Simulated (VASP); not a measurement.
Wanted: the native input for a VASP 6.6.1 run.

- Task: single point
- Functional: PBE
- Potentials or basis: VASP PAW PBE potentials, release 64 (Si, N)
- Cutoff: 520 eV
- k mesh: 2 × 2 × 2
- Occupations: fermi-dirac, width 0.05 eV
- Spin: collinear spin, zero start
- Starting moments: [0.0, 0.0, 0.0, 0.0, 0.0, 0.0, 0.0, 0.0, 0.0, 0.0, 0.0, 0.0, 0.0, 0.0, 0.0, 0.0, 0.0] μB
- Dipole correction: no
- Further INCAR settings: LREAL = Auto; ALGO = Normal; EDIFF = 1e-07; NBANDS = 52

The structure of Si16N (a cell with a defect) lies in POSCAR:

```
Si16N
1.0
    0.0000000000      5.4300000000      5.4300000000
    5.4300000000      0.0000000000      5.4300000000
    5.4300000000      5.4300000000      0.0000000000
Si N
16 1
Direct
    0.0040699816      0.0039594843     -0.0278637201
    0.1318324125      0.1550000000      0.0642265193
   -0.0010681400     -0.0005524862      0.4753222836
    0.1740239411      0.1025506446      0.5809852670
    0.0155985267      0.5096500921     -0.0046040516
    0.1078453039      0.6469244936      0.1221546961
    0.0049815838      0.4737292818      0.5136924494
    0.1327624309      0.6375690608      0.6049907919
    0.4900552486     -0.0837753223      0.0574033149
    0.6041068140      0.1320073665      0.0971270718
    0.5518600368     -0.0253775322      0.4926335175
    0.6631123389      0.0872007366      0.7148802947
    0.4609944751      0.4953406998      0.0025230203
    0.6274677716      0.5623848987      0.1493093923
    0.4999079190      0.4810865562      0.5370349908
    0.6207366483      0.6217863720      0.6492817680
    0.7342449355      1.0625506446      0.4780202578
```

The input as run:

INCAR

```
PREC = Accurate
ENCUT = 520
EDIFF = 1E-7
ISMEAR = -1
SIGMA = 0.05
LREAL = Auto
LASPH = True
NELM = 150
ALGO = Normal
ISIF = 2
LWAVE = False
LCHARG = False
ISPIN = 2
MAGMOM = 0 0 0 0 0 0 0 0 0 0 0 0 0 0 0 0 0
LORBIT = 11
GGA = PE
NBANDS = 52
```

KPOINTS

```
regular mesh
0
Gamma
  2 2 2
```

Potentials or basis: VASP PAW PBE potentials, release 64 (Si, N).

Run with:

```console
$ cat potpaw_PBE.64/Si/POTCAR potpaw_PBE.64/N/POTCAR > POTCAR
$ mpirun -np 1 vasp_std > vasp.out
```

Results of the run:

The pressure is 3.1 GPa and the largest force is 2.889 eV/Å. The net moment is 0.00 μB per cell. The valence electrons inside the program's atomic spheres are Si 1.67, 1.66, 1.64, 1.69, 1.75, 1.65, 1.71, 1.74 (each value once); N 3.85.

Caveat: the k points lie up to 0.50 Å⁻¹ apart; no moment was typed at the start, so none could form.

Wall time 7.8 min on 1 thread of Intel(R) Xeon(R) Platinum 8259CL CPU @ 2.50GHz (Skylake/Cascade Lake) (shared host), peak memory 0.71 GiB.
